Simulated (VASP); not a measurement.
Write the native input for VASP 6.6.1 that does the following.

* Task: single point
* Functional: LDA
* Potentials or basis: VASP PAW LDA potentials, release 64 (Ca_sv)
* Cutoff: 500 eV
* k mesh: 16 × 16 × 16
* Occupations: fermi-dirac, width 0.05 eV
* Spin: no spin polarisation
* Dipole correction: no
* Further INCAR settings: ALGO = Normal; EDIFF = 1e-06; NBANDS = 11

The structure of Ca lies in POSCAR:

```
Ca
1.0
    0.0000000000      2.1233535156      2.1233535156
    2.1233535156      0.0000000000      2.1233535156
    2.1233535156      2.1233535156      0.0000000000
Ca
1
Direct
    0.0000000000      0.0000000000      0.0000000000
```

The input as run:

INCAR

```
SYSTEM = Ca
PREC = Accurate
ENCUT = 500
EDIFF = 1E-6
ISMEAR = -1
SIGMA = 0.05
LREAL = .False.
LASPH = .True.
NELM = 120
ALGO = Normal
ISIF = 2
LWAVE = .False.
LCHARG = .False.
NBANDS = 11
GGA_COMPAT = .False.
```

KPOINTS

```
Automatic mesh
0
Gamma
  16 16 16
  0 0 0
```

Potentials or basis: VASP PAW LDA potentials, release 64 (Ca_sv).

Launch:

```sh
$ cat potpaw_LDA.64/Ca_sv/POTCAR > POTCAR
$ mpirun -np 1 vasp_std > vasp.out
```

It gave:

```json
{
 "Pressure": "35.1 GPa",
 "Band gap on the k mesh": "zero (bands 5 and 6 overlap by 0.84 eV)"
}
```

Caveat: the cell stands under pressure.

Run time: 20 s on 1 thread of Intel(R) Xeon(R) Processor (Emerald Rapids), with other jobs on the host, peak memory 0.15 GiB.
